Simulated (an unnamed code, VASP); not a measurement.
Given: the input of a run of VASP 6.6.1 on CoO.

File INCAR:

```
PREC = Accurate
ENCUT = 700
EDIFF = 1E-6
ISMEAR = 0
SIGMA = 0.05
LREAL = F
LASPH = T
NELM = 200
ALGO = Normal
ISIF = 2
LWAVE = F
LCHARG = T
ISPIN = 2
MAGMOM = 2 -2 0 0
LORBIT = 11
LMAXMIX = 4
GGA = PE
LELF = T
LVHAR = T
NBANDS = 35
GGA_COMPAT = F
```

Contents of KPOINTS:

```
Automatic mesh
0
Gamma
  7 4 7
```

POSCAR

```
CoO
1.0
    1.4281496200      2.4736276900      0.0000000000
   -4.2844488400      2.4736276900      0.0000000000
    0.0000000000      0.0000000000      2.7876065300
Co O
2 2
Direct
    0.0000000000      0.0000000000      0.0000000000
    0.5000000000      0.5000000000      0.0000000000
    0.5000000000      0.8333333333      0.5000000000
    0.0000000000      0.3333333333      0.5000000000
```

Potentials or basis: VASP PAW PBE potentials, release 64 (Co_sv, O).

Launch:

```console
$ cat potpaw_PBE.64/Co_sv/POTCAR potpaw_PBE.64/O/POTCAR > POTCAR
$ mpirun -np 1 vasp_std > vasp.out
```

Question: Translate it to the unnamed code. Potentials there: unnamed-code PAW.

Answer: As run (the cutoff follows the program's own potentials):

The input input.yaml:

```yaml
crystal:
  lattice:
    - [1.42814962, 2.47362769, 0.0]
    - [-4.28444884, 2.47362769, 0.0]
    - [0.0, 0.0, 2.78760653]
  atoms:
    - { symbol: Co, position: [0.0, 0.0, 0.0], spin: 2.0 }
    - { symbol: Co, position: [0.5, 0.5, 0.0], spin: -2.0 }
    - { symbol: O, position: [0.5, 0.8333333333, 0.5] }
    - { symbol: O, position: [0.0, 0.3333333333, 0.5] }
hamiltonian:
  xc: pbe
  pseudopotentials: { kind: paw }
magnetization:
  spin_polarized: true
kpoints:
  mp_grid: { grid: [7, 4, 7] }
scf:
  occupations: { method: gaussian, width: 0.05 }
output:
  forces: true
  stress: true
  eigenvalues: true
```

Potentials or basis: unnamed-code PAW.

Launch:

```console
$ dft run input.yaml --threads 2 --pin off --max-ram 5632MiB --backend cpu --events-out ev --progress --plain --runs-dir out
```

Both were run:

|  | VASP | unnamed code | unnamed code less VASP |
| --- | --- | --- | --- |
| gap on the k mesh at the Fermi level (eV) | none | none | - |
| pressure (GPa) | -9.1 | -8.1 | +1.07 |
| traceless stress, the component that is largest in VASP (GPa) | -5.63 | -5.54 | +0.088 |
| rms of the force components (eV/Å) | 0.026 | 0.025 | -0.0003 |
| net moment per atom (μB) | 0.00 | 0.00 | 0.000 |
| size of the moment on the site where the two differ most (μB) | 2.32 | 2.30 | -0.020 |

Site moments also hang on the region over which each program counts them. Atom by atom the forces differ by 0.000 eV/Å (rms over components). A gap of «none» marks a metal or a gap that the smearing closes. With one functional, cell and mesh, what is left measures potentials, basis and numerics.

Run times:

- unnamed code: 9.2 s of wall time on 2 threads of an Arm Neoverse V1, started by `dft run input.yaml --threads 2 --pin off --max-ram 5632MiB --backend cpu --events-out ev --progress --plain --runs-dir out`.

Each run was timed once on a shared host, so it is rough. A run may also have computed things that aren't shown. The unnamed code was a development build.
